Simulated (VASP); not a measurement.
Input of a VASP 6.6.1 run:

Contents of POSCAR:

```
PtSO
1.0
    3.4264874257      0.0000000000      0.0000000000
   -1.7132437129      2.9674251564      0.0000000000
    0.0000000000      0.0000000000     29.1078253048
Pt O S
1 1 1
Direct
    0.0000000000      0.0000000000      0.3118285091
    0.3333333333      0.6666666667      0.3433887756
    0.6666666667      0.3333333333      0.2723683289
```

INCAR.step1

```
PREC = Accurate
ENCUT = 520
EDIFF = 1E-5
ISMEAR = 0
SIGMA = 0.01
LREAL = F
LASPH = T
NELM = 60
ALGO = Normal
ISIF = 2
LWAVE = T
LCHARG = F
LDIPOL = T
IDIPOL = 3
DIPOL = 0.5 0.5 0.309
GGA = PE
NBANDS = 18
```

File INCAR.step2:

```
PREC = Accurate
ENCUT = 520
EDIFF = 1E-6
ISMEAR = 0
SIGMA = 0.01
LREAL = F
LASPH = T
NELM = 60
ALGO = Normal
ISIF = 2
LWAVE = F
LCHARG = F
LDIPOL = T
IDIPOL = 3
DIPOL = 0.5 0.5 0.309
GGA = PE
LHFCALC = T
HFSCREEN = 0.2079
PRECFOCK = Normal
ISTART = 1
NBANDS = 18
```

KPOINTS

```
regular mesh
0
Gamma
  6 6 1
```

Potentials or basis: VASP PAW PBE potentials, release 64 (Pt, O, S).

The run is started by

```console
$ cat potpaw_PBE.64/Pt/POTCAR potpaw_PBE.64/O/POTCAR potpaw_PBE.64/S/POTCAR > POTCAR
$ cp INCAR.step1 INCAR
$ mpirun -np 1 vasp_std > vasp.out
$ cp INCAR.step2 INCAR
$ mpirun -np 1 vasp_std > vasp.out
```

Q: Predict the largest force.

A: 0.395 eV/Å.

Q: Predict the band gap on the k mesh.

A: 2.46 eV (least direct gap 3.01 eV).

Forces on the atoms (eV/Å):
```
Pt   0.000  0.000  0.243
O    0.000  0.000 -0.395
S    0.000  0.000  0.151
```

Caveat: the cell differs from its parent crystal (strain +2.5%); the PAW data sets were made with another functional, which shifts forces and pressure a little; spin-orbit coupling is left out, which moves the levels of the heavy elements.

The HSE06 single point behind this (3 atoms in its input) took 63 min of wall time on one MPI rank of Intel Xeon 8259CL. The host was shared with other jobs, which can slow a run.
